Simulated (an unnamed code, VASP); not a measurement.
One calculation of Be3CdTe4, two programs

```
CELL_PARAMETERS angstrom
-2.95946 2.95946 5.85369
2.95946 -2.95946 5.85369
2.95946 2.95946 -5.85369
ATOMIC_POSITIONS crystal
Be 0.50000 0.50000 0.00000
Be 0.75000 0.25000 0.50000
Be 0.25000 0.75000 0.50000
Cd 0.00000 0.00000 0.00000
Te 0.41003 0.41003 0.54997
Te 0.58997 0.13994 0.00000
Te 0.86006 0.86006 0.45003
Te 0.13994 0.58997 0.00000
```

Change from the starting cell: species swapped into the Cu3SbS4 type (I-42m, No. 121).

Alike in both runs: functional PBE; k mesh 8 × 8 × 8; occupations gaussian, width 0.02 eV; no spin polarisation.

The unnamed code relaxed the structure, and its values are those at the end. VASP's run is a single point on that final structure, the one shown.

```csv
,VASP,unnamed code
version,VASP 6.6.1,unnamed code
potentials or method,"VASP PAW PBE potentials, release 64 (Be, Cd, Te)","scalar-relativistic, plane waves, PAW"
plane-wave cutoff (eV),520,420
valence electrons in the cell,42,90
```

```csv
,VASP,unnamed code,unnamed code less VASP
gap on the k mesh at the Fermi level (eV),2.05,2.06,+0.012
least direct gap on the mesh (eV),2.12,2.13,+0.011
pressure (GPa),0.1,0.0,-0.13
rms of the force components (eV/Å),0.004,0.000,-0.0035
```

VASP's potentials hold 42 valence electrons a cell and the unnamed code's 90, so a difference there can come from the potentials and not from the codes.

Neither program's run includes spin-orbit coupling.

Cost of the runs:

- unnamed code: 246 s of wall time on 1 thread of an Intel Xeon at 2.7 GHz, started by `dft run input.yaml --threads 1 --pin off --max-ram 2560MiB --backend cpu --events-out ev --progress --plain --runs-dir out`.

Each time is that of a single run on a host shared with other jobs, which can slow it. The unnamed code's time covers its whole relaxation, of 4 steps. The unnamed code was a development build.
